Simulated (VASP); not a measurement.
A run of VASP 6.6.1 is set up as follows.

The input POSCAR:

```
B3AsN2
1.0
   -1.4210405180      1.4210405180      6.0669856882
    1.4210405180     -1.4210405180      6.0669856882
    1.4210405180      1.4210405180     -6.0669856882
N B As
2 3 1
Direct
    0.1800670328      0.1800670328      0.0000000000
    0.8199329672      0.8199329672      0.0000000000
    0.7500000000      0.2500000000      0.5000000000
    0.3902944863      0.8902944863      0.5000000000
    0.1097055137      0.6097055137      0.5000000000
    0.5000000000      0.5000000000      0.0000000000
```

Contents of INCAR.step1:

```
PREC = Accurate
ENCUT = 660
ISMEAR = 0
SIGMA = 0.01
LREAL = False
LASPH = True
NELM = 120
NBANDS = 21
GGA = PE
ALGO = Normal
EDIFF = 1E-5
LWAVE = True
LCHARG = False
GGA_COMPAT = False
```

Contents of INCAR.step2:

```
PREC = Accurate
ENCUT = 660
EDIFF = 1E-6
ISMEAR = 0
SIGMA = 0.01
LREAL = False
LASPH = True
NELM = 120
ALGO = Normal
ISIF = 2
LWAVE = False
LCHARG = False
METAGGA = R2SCAN
LMIXTAU = True
NBANDS = 21
ISTART = 1
GGA_COMPAT = False
```

The input KPOINTS:

```
Automatic mesh
0
Gamma
  12 12 12
```

Potentials or basis: VASP PAW PBE potentials, release 64 (N, B, As).

Run with:

```console
$ cat potpaw_PBE.64/N/POTCAR potpaw_PBE.64/B/POTCAR potpaw_PBE.64/As/POTCAR > POTCAR
$ cp INCAR.step1 INCAR
$ mpirun -np 1 vasp_std > vasp.out
$ cp INCAR.step2 INCAR
$ mpirun -np 1 vasp_std > vasp.out
```

(1) Estimate the largest force.

(2) Predict the band gap on the k mesh.

(3) Predict the pressure.

Results:

(1) 0.083 eV/Å.

(2) 1.19 eV (least direct gap 1.42 eV).

(3) 1.0 GPa.

Caveat: the PAW data sets were made with another functional, which shifts forces and pressure a little.

Timing: the r2SCAN single point behind this (6 atoms in its input) took 58 min on one MPI rank of Intel Xeon 8259CL. The host was shared, so the time is rough.
